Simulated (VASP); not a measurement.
# RbBr (P1) in VASP: single point with PBEsol

Aim: the single point of RbBr with PBEsol.

Everything below comes from runs of VASP 6.6.1. Logs are shortened: lines on timing, memory, paths and dates and some standing lists are left out, and cuts for length are marked.

### 1 The cell of the first run

The typed cell holds 16 atoms: a = 9.789 Å, b = 9.789 Å, c = 9.789 Å, α = 60.00°, β = 60.00°, γ = 60.00°.

### 2 Single point, PBEsol

INCAR reads:

```
SYSTEM = RbBr
PREC = Accurate ; ENCUT = 520
EDIFF = 1E-6 ; ISMEAR = -1
SIGMA = 0.052 ; LREAL = Auto
LASPH = .TRUE. ; NELM = 80
ALGO = Normal ; ISIF = 2
LWAVE = .FALSE. ; LCHARG = .TRUE.
GGA = PS ; LELF = .TRUE.
LVHAR = .TRUE. ; NBANDS = 78
```

KPOINTS reads:

```
Automatic mesh
0
G
  2 2 2
  0 0 0
```

POSCAR reads:

```
RbBr
1.0
    0.0000000000      6.9216640948      6.9216640948
    6.9216640948      0.0000000000      6.9216640948
    6.9216640948      6.9216640948      0.0000000000
Rb Br
8 8
Direct
    0.0057446446     -0.0043581283      0.0026592594
   -0.0090231192     -0.0311490123      0.5190670843
    0.0035276199      0.4858913917      0.0265138553
   -0.0047434402      0.4935793551      0.4935185316
    0.5155620745     -0.0041892383      0.0214298900
    0.4922915145      0.0287102202      0.4797266170
    0.4872915608      0.5122411968     -0.0015989652
    0.5189094632      0.5096661658      0.4884118839
    0.2400140309      0.2425378460      0.2766989952
    0.2605904412      0.2529733423      0.7345624449
    0.2362165337      0.7706859834      0.2418198105
    0.2611629913      0.7401119774      0.7495807986
    0.7884103339      0.2119574830      0.2532806383
    0.7213193145      0.2620627027      0.7438033585
    0.7379684177      0.7779572118      0.2225867189
    0.7440918729      0.7519906960      0.7458690467
```

Potentials or basis: VASP PAW PBE potentials, release 64 (Rb_sv, Br).

The run is started by

```bash
> cat potpaw_PBE.64/Rb_sv/POTCAR potpaw_PBE.64/Br/POTCAR > POTCAR
> mpirun -np 1 vasp_std > vasp.out
```

OUTCAR:

```text
SYSTEM = RbBr
   PREC = Accurate
   ENCUT = 520
   EDIFF = 1E-6
   ISMEAR = -1
   LREAL = Auto
   LASPH = .TRUE.
   NELM = 80
   ISIF = 2
   GGA = PS

 ion  position               nearest neighbor table
   1  0.006  0.996  0.003-  13 3.24  11 3.25  15 3.38  12 3.52  10 3.55  14 3.76   5 4.71   7 4.72
                             6 4.86   2 4.86   4 4.86   3 4.89   3 4.91   4 4.93   2 4.95   6 4.95
   2  0.991  0.969  0.519-  16 3.21  13 3.26  11 3.31  12 3.48  14 3.60   9 3.62   4 4.76   5 4.81
                             6 4.81   8 4.85   3 4.86   1 4.86   1 4.95   3 4.95   8 4.98   5 5.02
   3  0.004  0.486  0.027-   9 3.37  13 3.40  15 3.42  12 3.55  10 3.64  16 3.74   4 4.57   8 4.64
                             7 4.73   2 4.86   5 4.89   1 4.89   5 4.91   1 4.91   2 4.95   7 5.07
   4  0.995  0.494  0.494-   9 3.24  14 3.50  10 3.51  16 3.54  11 3.59  15 3.66   3 4.57   8 4.61
                             6 4.71   2 4.76   7 4.83   1 4.86   1 4.93   7 4.96   2 5.04   6 5.09
   5  0.516  0.996  0.021-  15 2.93  14 3.31   9 3.48  11 3.52  16 3.61  10 3.76   6 4.54   8 4.67
                             1 4.71   2 4.81   7 4.82   3 4.89   3 4.91   7 5.00   2 5.02   1 5.09
   6  0.492  0.029  0.480-   9 3.16  10 3.32  13 3.37  15 3.52  16 3.59  12 3.61   5 4.54   4 4.71
                             7 4.72   2 4.81   1 4.86   8 4.89   8 4.91   1 4.95   2 5.03   7 5.07
   7  0.487  0.512  0.998-  12 3.29  16 3.44  11 3.47  14 3.50   9 3.59  13 3.86   6 4.72   1 4.72
                             3 4.73   5 4.82   4 4.83   8 4.86   8 4.95   4 4.96   5 5.00   1 5.07
   8  0.519  0.510  0.488-  14 3.18  15 3.39  12 3.41  10 3.57  11 3.67  13 3.70   4 4.61   3 4.64
                             5 4.67   2 4.85   7 4.86   6 4.89   6 4.91   7 4.95   2 4.98   5 5.13
   9  0.240  0.243  0.277-   6 3.16   4 3.24   3 3.37   5 3.48   7 3.59   2 3.62
  10  0.261  0.253  0.735-   6 3.32   4 3.51   1 3.55   8 3.57   3 3.64   5 3.76
  11  0.236  0.771  0.242-   1 3.25   2 3.31   7 3.47   5 3.52   4 3.59   8 3.67
  12  0.261  0.740  0.750-   7 3.29   8 3.41   2 3.48   1 3.52   3 3.55   6 3.61
  13  0.788  0.212  0.253-   1 3.24   2 3.26   6 3.37   3 3.40   8 3.70   7 3.86
  14  0.721  0.262  0.744-   8 3.18   5 3.31   7 3.50   4 3.50   2 3.60   1 3.76
  15  0.738  0.778  0.223-   5 2.93   1 3.38   8 3.39   3 3.42   6 3.52   4 3.66
  16  0.744  0.752  0.746-   2 3.21   7 3.44   4 3.54   6 3.59   5 3.61   3 3.74

  LATTYP: Found a face centered cubic cell.
 ALAT       =    13.8433281896

  Lattice vectors:

 A1 = (   0.0000000000,   6.9216640948,   6.9216640948)
 A2 = (   6.9216640948,   0.0000000000,   6.9216640948)
 A3 = (   6.9216640948,   6.9216640948,   0.0000000000)

Analysis of symmetry for initial positions (statically):
=====================================================================
 Subroutine PRICEL returns:
 Original cell was already a primitive cell.

 Routine SETGRP: Setting up the symmetry group for a
 face centered cubic supercell.

 Subroutine GETGRP returns: Found  1 space group operations
 (whereof  1 operations were pure point group operations)
 out of a pool of 48 trial point group operations.

[... 142 lines left out ...]
   IALGO  =     38    algorithm
   IMIX   =      4    mixing-type and parameters
     AMIX     =   0.40;   BMIX     =  1.00
     AMIX_MAG =   1.60;   BMIX_MAG =  1.00
  volume/ion in A,a.u.               =      41.45       279.73
  Fermi-wavevector in a.u.,A,eV,Ry     =   0.946072  1.787817 12.177931  0.895053
  Thomas-Fermi vector in A             =   2.074035
   LORBIT       =      0    0 simple, 1 ext, 2 COOP (PROOUT), +10 PAW based schemes
   GGA     = PS    functional components
   LHFCALC =     F    Hartree Fock is set to
   AEXX    =    0.0000 exact exchange contribution
   IVDW    =     0    specifies the selected vdW correction
   LEPSILON=     F    determine dielectric tensor
   LRPA    =     F    only Hartree local field effects (RPA)
 non-spin polarized calculation
  energy-cutoff  :      520.00
  volume of cell :      663.23
 maximum number of plane-waves:     17933
 NGX is ok and might be reduce to    80

 number of electron     128.0000000 magnetization

 Free energy of the ion-electron system (eV)
  ---------------------------------------------------
  ext. energy  EPLUGINS =         0.00000000
  ---------------------------------------------------
  free energy    TOTEN  =       -50.20370374 eV

  energy without entropy =      -50.20370374  energy(sigma->0) =      -50.20370374

 E-fermi :  -0.5847     XC(G=0):  -7.2665

 val. band max:       -1.8111156928   @ k =   0.0000   0.0000   0.0000
 cond. band min:       2.1803075296   @ k =   0.0000   0.0000   0.0000
 fundamental gap:      3.9914232224
 Fermi energy:        -0.5847287910

 k-point     1 :       0.0000    0.0000    0.0000
  band No.  band energies     occupation
      1     -26.5400      2.00000
      2     -26.5047      2.00000
      3     -26.4868      2.00000
      4     -26.4153      2.00000
      5     -26.2917      2.00000
      6     -26.2452      2.00000
[... 621 lines left out ...]
     75       4.9047      0.00000
     76       4.9750      0.00000
 [bands above 76 left out]

------------------------ aborting loop because EDIFF is reached ----------------------------------------

  FORCE on cell =-STRESS in cart. coord.  units (eV):
  Direction    XX          YY          ZZ          XY          YZ          ZX
  --------------------------------------------------------------------------------------
  -------------------------------------------------------------------------------------
  Total       -0.7547038      2.9876957     -1.1665430     -0.0467720      0.1140381     -0.0772527
  in kB       -1.8231634      7.2174768     -2.8180571     -0.1129887      0.2754857     -0.1866220
  external PRESSURE =       0.8587521 kB  Pullay stress =       0.0000000 kB

 VOLUME and BASIS-vectors are now :
 -----------------------------------------------------------------------------
  energy-cutoff  :      520.00
  volume of cell :      663.23
      direct lattice vectors                 reciprocal lattice vectors
     0.000000000  6.921664095  6.921664095    -0.072236964  0.072236964  0.072236964
     6.921664095  0.000000000  6.921664095     0.072236964 -0.072236964  0.072236964
     6.921664095  6.921664095  0.000000000     0.072236964  0.072236964 -0.072236964

 POSITION                                       TOTAL-FORCE (eV/Angst)
 -----------------------------------------------------------------------------------
      6.90991      0.05817      6.93126        -0.180909     -0.201142      0.191165
     10.29887     10.45202     13.56527         0.138550      0.145312      0.232066
      3.54670      0.20794      3.38759        -0.245603     -0.194886      0.078207
      6.83236     10.30480     10.30522         0.310565      0.086778      0.040432
      7.04100      3.71688     10.46122        -0.080182     -1.160715     -0.152785
      3.51923      6.72798      3.60620        -0.014432      0.461161     -0.123668
[... 8 lines left out ...]
      6.92543      6.64864     10.49273        -0.054203      1.036639     -0.040734
     10.36768     10.31301     10.35538        -0.000591      0.087438     -0.237909
 -----------------------------------------------------------------------------------
    total drift:                                0.010552     -0.004977     -0.003156

  FREE ENERGIE OF THE ION-ELECTRON SYSTEM (eV)
  ---------------------------------------------------
  free  energy   TOTEN  =       -50.2037037352 eV

  energy  without entropy=      -50.2037037351  energy(sigma->0) =      -50.20370374
```

OSZICAR:

```text
N       E                     dE             d eps       ncg     rms          rms(c)
DAV:   1     0.966104283790E+03    0.96610E+03   -0.53486E+04  1248   0.138E+03
DAV:   2     0.561750447824E+02   -0.90993E+03   -0.88525E+03  1656   0.273E+02
DAV:   3    -0.491836753608E+02   -0.10536E+03   -0.10510E+03  1568   0.932E+01
DAV:   4    -0.518386329962E+02   -0.26550E+01   -0.26509E+01  1508   0.175E+01
DAV:   5    -0.520288526484E+02   -0.19022E+00   -0.19019E+00  1976   0.325E+00    0.821E+00
DAV:   6    -0.502733273828E+02    0.17555E+01   -0.33280E+00  1388   0.382E+00    0.565E+00
DAV:   7    -0.501116057093E+02    0.16172E+00   -0.17163E+00  1584   0.280E+00    0.255E+00
DAV:   8    -0.501877974752E+02   -0.76192E-01   -0.22166E-01  1488   0.117E+00    0.352E-01
DAV:   9    -0.501996680841E+02   -0.11871E-01   -0.44493E-02  1512   0.480E-01    0.201E-01
DAV:  10    -0.502031076672E+02   -0.34396E-02   -0.76072E-03  1544   0.229E-01    0.438E-02
DAV:  11    -0.502035879452E+02   -0.48028E-03   -0.90725E-04  1528   0.783E-02    0.204E-02
DAV:  12    -0.502036904051E+02   -0.10246E-03   -0.18299E-04  1656   0.361E-02    0.888E-03
DAV:  13    -0.502037010323E+02   -0.10627E-04   -0.18787E-05  1616   0.116E-02    0.564E-03
DAV:  14    -0.502037033319E+02   -0.22996E-05   -0.33467E-06  1064   0.530E-03    0.224E-03
DAV:  15    -0.502037037352E+02   -0.40329E-06   -0.68513E-07   944   0.259E-03
   1 F= -.50203704E+02 E0= -.50203704E+02  d E =-.877262E-10
```

It took 9.6 min on 1 thread of AMD EPYC 9R45 (Zen 5), shared host; peak memory 1 GiB.

Results:

| Item | Value |
| --- | --- |
| Free energy | -50.2037 eV |
| Pressure | 0.1 GPa |
| Largest force | 1.173 eV/Å |
| Band gap on the k mesh | 3.99 eV |

Forces on the atoms (eV/Å):
```
Rb  -0.181 -0.201  0.191
Rb   0.139  0.145  0.232
Rb  -0.246 -0.195  0.078
Rb   0.311  0.087  0.040
Rb  -0.080 -1.161 -0.153
Rb  -0.014  0.461 -0.124
Rb  -0.039  0.141  0.061
Rb  -0.032 -0.278 -0.240
Br  -0.159 -0.289  0.057
Br   0.171 -0.035 -0.011
Br  -0.194  0.276 -0.063
Br   0.070 -0.111 -0.031
Br   0.312 -0.325  0.075
Br  -0.001  0.360  0.166
Br  -0.054  1.037 -0.041
Br  -0.001  0.087 -0.238
```

Levels at points of the mesh, in eV from the valence-band top:
```
           k point  band 60  band 61  band 62  band 63  band 64  band 65  band 66  band 67  band 68  band 69
(0.00, 0.00, 0.00)    -0.20    -0.19    -0.08    -0.06     0.00     3.99     5.39     5.45     5.48     6.36
(0.50, 0.00, 0.00)    -0.26    -0.22    -0.21    -0.15    -0.09     5.19     5.23     6.05     6.07     6.17
(0.00, 0.50, 0.00)    -0.26    -0.22    -0.20    -0.16    -0.11     5.17     5.27     6.03     6.07     6.17
(0.00, 0.00, 0.50)    -0.26    -0.24    -0.24    -0.11    -0.05     5.16     5.29     5.97     6.03     6.11
(0.50, 0.50, 0.50)    -0.28    -0.25    -0.21    -0.14    -0.05     5.16     5.25     5.99     6.07     6.12
(0.50, 0.50, 0.00)    -0.24    -0.19    -0.17    -0.15    -0.04     5.32     5.33     5.95     5.96     6.25
(0.00, 0.50, 0.50)    -0.22    -0.21    -0.17    -0.11    -0.08     5.28     5.35     5.97     6.00     6.19
(0.50, 0.00, 0.50)    -0.22    -0.19    -0.17    -0.13    -0.10     5.29     5.31     5.98     6.00     6.25
```

Caveat: the atoms stand as in a frame of molecular dynamics; the PAW data sets were made with another functional, which shifts forces and pressure a little.
